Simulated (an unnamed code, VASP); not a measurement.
Two plane-wave programs on ZnO

```xyz
4
Lattice="3.2179 0.0000 0.0000 -1.6090 2.7868 0.0000 0.0000 0.0000 5.2924" Properties=species:S:1:pos:R:3 pbc="T T T"
Zn    0.0000    1.8579    0.0203
Zn    1.6090    0.9289    2.6665
O     0.0000    1.8579    2.0014
O     1.6090    0.9289    4.6476
```

Change from the starting cell: strained cell.

Alike in both runs: functional PBEsol; k mesh 9 × 9 × 4; occupations gaussian, width 0.02 eV; no spin polarisation.

The unnamed code relaxed the structure, and its values are those at the end. VASP's run is a single point on that final structure, the one shown.

|  | VASP | unnamed code |
| --- | --- | --- |
| version | VASP 6.6.1 | unnamed code |
| potentials or method | VASP PAW PBE potentials, release 64 (Zn, O) | scalar-relativistic, plane waves, PAW |
| plane-wave cutoff (eV) | 600 | 420 |
| valence electrons in the cell | 36 | 36 |

The unnamed code gave:

- gap on the k mesh at the Fermi level (eV): 0.67
- least direct gap on the mesh (eV): 0.67
- pressure (GPa): -1.1

**Question.** Which values does VASP return?

**Answer.** gap on the k mesh at the Fermi level (eV): 0.65; least direct gap on the mesh (eV): 0.65; pressure (GPa): -0.5.

VASP's potentials were made for PBE, not for PBEsol. The unnamed code's warnings: stress scf threshold loose.

Cost of the runs:

|  | unnamed code | VASP |
| --- | --- | --- |
| wall time | 2 s | not given |
| run on | 8 threads | 1 core |
| processor | Intel Xeon Platinum 8488C (Sapphire Rapids) | Intel Xeon 8259CL |
| launch command | `dft run input.yaml --threads 8 --pin off --max-ram 22528MiB --backend cpu --events-out ev --progress --plain --runs-dir out` | `mpirun -np 1 vasp_std > vasp.out` |

Each time is that of a single run on a shared host, so it is rough. The unnamed code's time covers its whole relaxation, of 4 steps. The unnamed code was a development build. These times show the scale of the cost.
